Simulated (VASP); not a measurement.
# TiMoSe3 (P6mm) in VASP: single point with PBE

Aim: the single point of TiMoSe3 with PBE.

All numbers are computed with VASP 6.6.1; they aren't measurements. Logs are shortened: lines on timing, memory, paths and dates and some standing lists are left out, and cuts for length are marked.

### 1 The cell of the first run

The structure is hexagonal, space group P6mm (No. 183). The conventional cell has a = 5.517 Å, b = 5.517 Å, c = 4.775 Å, α = 90.00°, β = 90.00°, γ = 120.00°. Ti (site symmetry 6mm) has 1 Mo at 1.98 Å within 2.6 Å. Within 2.6 Å of Mo (site symmetry 6mm) lie 1 Ti at 1.98 Å. Se (site symmetry 2mm) has 4 Se at 2.76 Å and 2 Mo at 2.92 Å and 2 Ti at 3.31 Å within 3.6 Å.

The cell was generated, and may not be a known phase.

### 2 Single point, PBE, collinear spin

File INCAR:

```
PREC = Accurate
ENCUT = 500
EDIFF = 1E-6
ISMEAR = 0
SIGMA = 0.15
LREAL = F
LASPH = T
NELM = 200
ALGO = Normal
ISIF = 2
LWAVE = F
LCHARG = F
ISPIN = 2
MAGMOM = 1 1 0 0 0
LORBIT = 11
LMAXMIX = 4
GGA = PE
NBANDS = 34
GGA_COMPAT = F
```

File KPOINTS:

```
regular mesh
0
Gamma
  3 3 2
```

File POSCAR:

```
TiMoSe3
1.0
    5.5168785733     -0.0000000033      0.0000000000
   -2.7584392838      4.7777569958      0.0000000000
    0.0000000000      0.0000000000      4.7750583804
Ti Mo Se
1 1 3
Direct
    0.0000000000      0.0000000000      0.0765257031
    0.0000000000      0.0000000000      0.4919598074
    0.5000000000      0.0000000000      0.6951949365
    0.0000000000      0.5000000000      0.6951949365
    0.5000000000      0.5000000000      0.6951949365
```

Potentials or basis: VASP PAW PBE potentials, release 64 (Ti_sv, Mo_sv, Se).

Command:

```sh
$ cat potpaw_PBE.64/Ti_sv/POTCAR potpaw_PBE.64/Mo_sv/POTCAR potpaw_PBE.64/Se/POTCAR > POTCAR
$ mpirun -np 1 vasp_std > vasp.out
```

OUTCAR:

```text
PREC = Accurate
   ENCUT = 500
   EDIFF = 1E-6
   ISMEAR = 0
   LREAL = F
   LASPH = T
   NELM = 200
   ISIF = 2
   ISPIN = 2
   LORBIT = 11
   GGA = PE

 ion  position               nearest neighbor table
   1  0.000  0.000  0.077-   2 1.98   2 2.79
   2  0.000  0.000  0.492-   1 1.98   1 2.79   3 2.92   3 2.92   5 2.92   5 2.92   4 2.92   4 2.92

   3  0.500  0.000  0.695-   4 2.76   4 2.76   5 2.76   5 2.76   2 2.92   2 2.92
   4  0.000  0.500  0.695-   5 2.76   5 2.76   3 2.76   3 2.76   2 2.92   2 2.92
   5  0.500  0.500  0.695-   4 2.76   4 2.76   3 2.76   3 2.76   2 2.92   2 2.92

  LATTYP: Found a hexagonal cell.
 ALAT       =     5.5168785733
 C/A-ratio  =     0.8655362479

  Lattice vectors:

 A1 = (   5.5168785733,  -0.0000000033,   0.0000000000)
 A2 = (  -2.7584392838,   4.7777569958,   0.0000000000)
 A3 = (   0.0000000000,   0.0000000000,   4.7750583804)

Analysis of symmetry for initial positions (statically):
=====================================================================
 Subroutine PRICEL returns:
 Original cell was already a primitive cell.

 Routine SETGRP: Setting up the symmetry group for a
 hexagonal supercell.

 Subroutine GETGRP returns: Found 12 space group operations
 (whereof 12 operations were pure point group operations)
 out of a pool of 24 trial point group operations.

The static configuration has the point symmetry C_6v.

Analysis of symmetry for dynamics (positions and initial velocities):
=====================================================================
 Subroutine PRICEL returns:
 Original cell was already a primitive cell.

 Routine SETGRP: Setting up the symmetry group for a
 hexagonal supercell.

 Subroutine GETGRP returns: Found 12 space group operations
 (whereof 12 operations were pure point group operations)
 out of a pool of 24 trial point group operations.

The dynamic configuration has the point symmetry C_6v.

Analysis of structural, dynamic, and magnetic symmetry:
=====================================================================
 Subroutine PRICEL returns:
 Original cell was already a primitive cell.

 Routine SETGRP: Setting up the symmetry group for a
 hexagonal supercell.

 Subroutine GETGRP returns: Found 12 space group operations
 (whereof 12 operations were pure point group operations)
 out of a pool of 24 trial point group operations.

The overall configuration has the point symmetry C_6v.

 Subroutine INISYM returns: Found 12 space group operations
 (whereof 12 operations are pure point group operations),
 and found     1 'primitive' translations

----------------------------------------------------------------------------------------

                                     Primitive cell

  volume of cell :     125.8624

  direct lattice vectors                    reciprocal lattice vectors
     5.516878573 -0.000000003  0.000000000     0.181261920  0.104651618  0.000000000
    -2.758439284  4.777756996  0.000000000     0.000000000  0.209303236  0.000000000
     0.000000000  0.000000000  4.775058380     0.000000000  0.000000000  0.209421523

  length of vectors
     5.516878573  5.516878573  4.775058380     0.209303236  0.209303236  0.209421523

  position of ions in fractional coordinates (direct lattice)
     0.000000000  0.000000000  0.076525703
     0.000000000  0.000000000  0.491959807
     0.500000000  0.000000000  0.695194937
     0.000000000  0.500000000  0.695194937
     0.500000000  0.500000000  0.695194937

  ion indices of the primitive-cell ions
   primitive index   ion index
                 1           1
                 2           2
                 3           3
                 4           4
                 5           5

----------------------------------------------------------------------------------------

 KPOINTS: regular mesh

Automatic generation of k-mesh.
 Grid dimensions read from file:
 generate k-points for:    3    3    2

 Generating k-lattice:

  Cartesian coordinates                     Fractional coordinates (reciprocal lattice)
     0.060420640  0.034883873  0.000000000     0.333333333 -0.000000000  0.000000000
     0.000000000  0.069767745  0.000000000     0.000000000  0.333333333  0.000000000
     0.000000000  0.000000000  0.104710762     0.000000000  0.000000000  0.500000000

  Length of vectors
     0.069767745  0.069767745  0.104710762

  Shift w.r.t. Gamma in fractional coordinates (k-lattice)
     0.000000000  0.000000000  0.000000000

 Subroutine IBZKPT returns following result:
 ===========================================

 Found      6 irreducible k-points:

 Following reciprocal coordinates:
            Coordinates               Weight
  0.000000  0.000000  0.000000      1.000000
  0.333333  0.000000  0.000000      6.000000
  0.333333  0.333333  0.000000      2.000000
  0.000000  0.000000  0.500000      1.000000
  0.333333  0.000000  0.500000      6.000000
  0.333333  0.333333  0.500000      2.000000
   k-points           NKPTS =      6   k-points in BZ     NKDIM =      6   number of bands    NBANDS=     34
   number of dos      NEDOS =    301   number of ions     NIONS =      5
   total plane-waves  NPLWV =  57600
   dimension x,y,z NGX =    40 NGY =   40 NGZ =   36
   dimension x,y,z NGXF=    80 NGYF=   80 NGZF=   72
   ions per type =               1   1   3
   NGX,Y,Z   is equivalent  to a cutoff of  12.05, 12.05, 12.53 a.u.
   NGXF,Y,Z  is equivalent  to a cutoff of  24.11, 24.11, 25.07 a.u.
 SYSTEM =  unknown system
   PREC   = accura    normal or accurate (medium, high low for compatibility)
   ISTART =      0    job   : 0-new  1-cont  2-samecut
   ICHARG =      2    charge: 1-file 2-atom 10-const
   ISPIN  =      2    spin polarized calculation?
   LNONCOLLINEAR =      F non collinear calculations
   LSORBIT =      F    spin-orbit coupling
   LASPH  =      T    aspherical Exc in radial PAW
   ENCUT  =  500.0 eV  36.75 Ry    6.06 a.u.  10.06 10.06  8.71*2*pi/ulx,y,z
   NELM   =    200;   NELMIN=  2; NELMDL= -5     # of ELM steps
   EDIFF  = 0.1E-05   stopping-criterion for ELM
   LREAL  =      F    real-space projection
   EDIFFG = 0.1E-04   stopping-criterion for IOM
   NSW    =      0    number of steps for IOM
   IBRION =     -1    ionic relax: 0-MD 1-quasi-New 2-CG
   NFREE  =      0    steps in history (QN), initial steepest desc. (CG)
   ISIF   =      2    stress and relaxation
   ISYM   =      2    0-nonsym 1-usesym 2-fastsym
   POTIM  = 0.5000    time-step for ionic-motion
   TEBEG  =    0.0;   TEEND  =   0.0 temperature during run
   PSTRESS=    0.0 pullay stress
   NELECT =      44.0000    total number of electrons
   NUPDOWN=      -1.0000    fix difference up-down
   EMIN   =  10.00;   EMAX   =-10.00  energy-range for DOS
   EFERMI =   0.00;   METHOD = LEGACY
   ISMEAR =     0;   SIGMA  =   0.15  broadening in eV -4-tet -1-fermi 0-gaus
   EFERMI_NEDOS =   21; number of points for ismear=-14 and -15
   IALGO  =     38    algorithm
   IMIX   =      4    mixing-type and parameters
     AMIX     =   0.40;   BMIX     =  1.00
     AMIX_MAG =   1.60;   BMIX_MAG =  1.00
  volume/ion in A,a.u.               =      25.17       169.87
  Fermi-wavevector in a.u.,A,eV,Ry     =   1.153259  2.179344 18.095847  1.330007
  Thomas-Fermi vector in A             =   2.289905
   LORBIT       =     11    0 simple, 1 ext, 2 COOP (PROOUT), +10 PAW based schemes
   GGA     = PE    functional components
   LHFCALC =     F    Hartree Fock is set to
   AEXX    =    0.0000 exact exchange contribution
   IVDW    =     0    specifies the selected vdW correction
   LEPSILON=     F    determine dielectric tensor
   LRPA    =     F    only Hartree local field effects (RPA)
 spin polarized calculation
 Gauss-broadening in eV      SIGMA  =   0.15
  energy-cutoff  :      500.00
  volume of cell :      125.86
 maximum number of plane-waves:      3216
   NGX = 21   NGY = 21   NGZ = 17

 number of electron      43.9999997 magnetization       0.0627590

 number of electron      43.9999998 magnetization      -0.0010019

 Free energy of the ion-electron system (eV)
  ---------------------------------------------------
  ext. energy  EPLUGINS =         0.00000000
  ---------------------------------------------------
  free energy    TOTEN  =       -25.70253888 eV

  energy without entropy =      -25.62032660  energy(sigma->0) =      -25.66143274

 E-fermi :   4.5273     XC(G=0):  -9.3445

 val. band max:        4.5189896869   @ k =   0.3333   0.3333   0.5000
 cond. band min:       4.6323168462   @ k =   0.3333   0.3333   0.5000
 fundamental gap:      0.1133271593
 Fermi energy:         4.5272851096

 spin component 1

 k-point     1 :       0.0000    0.0000    0.0000
  band No.  band energies     occupation
      1     -56.2765      1.00000
      2     -52.3715      1.00000
      3     -31.6662      1.00000
      4     -30.4230      1.00000
      5     -30.4230      1.00000
      6     -28.7430      1.00000
[... 211 lines left out ...]
     33      10.9871      0.00000
     34      10.9871      0.00000
 Fermi energy:         4.5272851096

 spin component 2

 k-point     1 :       0.0000    0.0000    0.0000
  band No.  band energies     occupation
      1     -56.2766      1.00000
      2     -52.3716      1.00000
      3     -31.6663      1.00000
      4     -30.4231      1.00000
      5     -30.4231      1.00000
      6     -28.7430      1.00000
[... 211 lines left out ...]
     33      10.9871      0.00000
     34      10.9871      0.00000

------------------------ aborting loop because EDIFF is reached ----------------------------------------

  FORCE on cell =-STRESS in cart. coord.  units (eV):
  Direction    XX          YY          ZZ          XY          YZ          ZX
  --------------------------------------------------------------------------------------
  -------------------------------------------------------------------------------------
  Total        0.1123007      0.1123007      1.2663444     -0.0000000     -0.0000000      0.0000000
  in kB        1.4295418      1.4295418     16.1200450     -0.0000000     -0.0000000      0.0000000
  external PRESSURE =       6.3263762 kB  Pullay stress =       0.0000000 kB

 VOLUME and BASIS-vectors are now :
 -----------------------------------------------------------------------------
  energy-cutoff  :      500.00
  volume of cell :      125.86
      direct lattice vectors                 reciprocal lattice vectors
     5.516878573 -0.000000003  0.000000000     0.181261920  0.104651618  0.000000000
    -2.758439284  4.777756996  0.000000000     0.000000000  0.209303236  0.000000000
     0.000000000  0.000000000  4.775058380     0.000000000  0.000000000  0.209421523

 POSITION                                       TOTAL-FORCE (eV/Angst)
 -----------------------------------------------------------------------------------
      0.00000      0.00000      0.36541        -0.000000     -0.000000     -0.751871
      0.00000      0.00000      2.34914         0.000000      0.000000      0.773093
      2.75844     -0.00000      3.31960        -0.000000      0.000000     -0.007074
     -1.37922      2.38888      3.31960         0.000000     -0.000000     -0.007074
      1.37922      2.38888      3.31960        -0.000000     -0.000000     -0.007074
 -----------------------------------------------------------------------------------
    total drift:                                0.000000      0.000000     -0.000562

  FREE ENERGIE OF THE ION-ELECTRON SYSTEM (eV)
  ---------------------------------------------------
  free  energy   TOTEN  =       -25.7025388833 eV

  energy  without entropy=      -25.6203265994  energy(sigma->0) =      -25.66143274

 total charge

# of ion       s       p       d       tot
------------------------------------------
    1        2.130   6.051   2.378  10.559
    2        2.210   6.059   4.429  12.699
    3        1.522   2.162   0.055   3.738
    4        1.522   2.162   0.055   3.738
    5        1.522   2.162   0.055   3.738
--------------------------------------------------
tot          8.906  18.596   6.972  34.473

 magnetization (x)

# of ion       s       p       d       tot
------------------------------------------
    1       -0.000  -0.000  -0.000  -0.000
    2       -0.000  -0.000  -0.000  -0.000
    3       -0.000  -0.000  -0.000  -0.000
    4       -0.000  -0.000  -0.000  -0.000
    5       -0.000  -0.000  -0.000  -0.000
--------------------------------------------------
tot         -0.000  -0.000  -0.000  -0.001
```

It took 42 s on 1 thread of Intel Xeon 8481C, shared host; peak memory 0.28 GiB.

Results:

```
Free energy                                           : -25.7025 eV
Pressure                                              : 0.6 GPa
Largest force                                         : 0.773 eV/Å
Band gap on the k mesh                                : zero (filled and empty bands overlap)
Net moment                                            : 0.00 μB per cell
Valence electrons inside the program's atomic spheres : Ti 10.56; Mo 12.70; Se 3.74
```

Forces on the atoms (eV/Å):
```
Ti   0.000  0.000 -0.752
Mo   0.000  0.000  0.773
Se   0.000  0.000 -0.007
Se   0.000  0.000 -0.007
Se   0.000  0.000 -0.007
```

Levels at points of the mesh, in eV from the Fermi level:
Spin up:
| k point | band 18 | band 19 | band 20 | band 21 | band 22 | band 23 | band 24 | band 25 | band 26 | band 27 |
| --- | --- | --- | --- | --- | --- | --- | --- | --- | --- | --- |
| (0.00, 0.00, 0.00) | -1.95 | -1.46 | -1.46 | -0.75 | -0.05 | -0.05 | 1.59 | 2.06 | 2.06 | 2.55 |
| (0.00, 0.00, 0.50) | -1.57 | -1.57 | -0.05 | 0.49 | 0.91 | 0.91 | 1.45 | 1.45 | 1.62 | 2.12 |
Spin down:
| k point | band 18 | band 19 | band 20 | band 21 | band 22 | band 23 | band 24 | band 25 | band 26 | band 27 |
| --- | --- | --- | --- | --- | --- | --- | --- | --- | --- | --- |
| (0.00, 0.00, 0.00) | -1.95 | -1.46 | -1.46 | -0.75 | -0.05 | -0.05 | 1.59 | 2.06 | 2.06 | 2.55 |
| (0.00, 0.00, 0.50) | -1.57 | -1.57 | -0.05 | 0.49 | 0.91 | 0.91 | 1.45 | 1.45 | 1.62 | 2.12 |

Caveat: the k points lie up to 0.66 Å⁻¹ apart, too coarse for converged energies and pressures of a metal; atoms lie so close that the PAW spheres overlap strongly, which falsifies energies and pressures.

The gap in the log of VASP goes by the Fermi energy; the results here count the filled bands.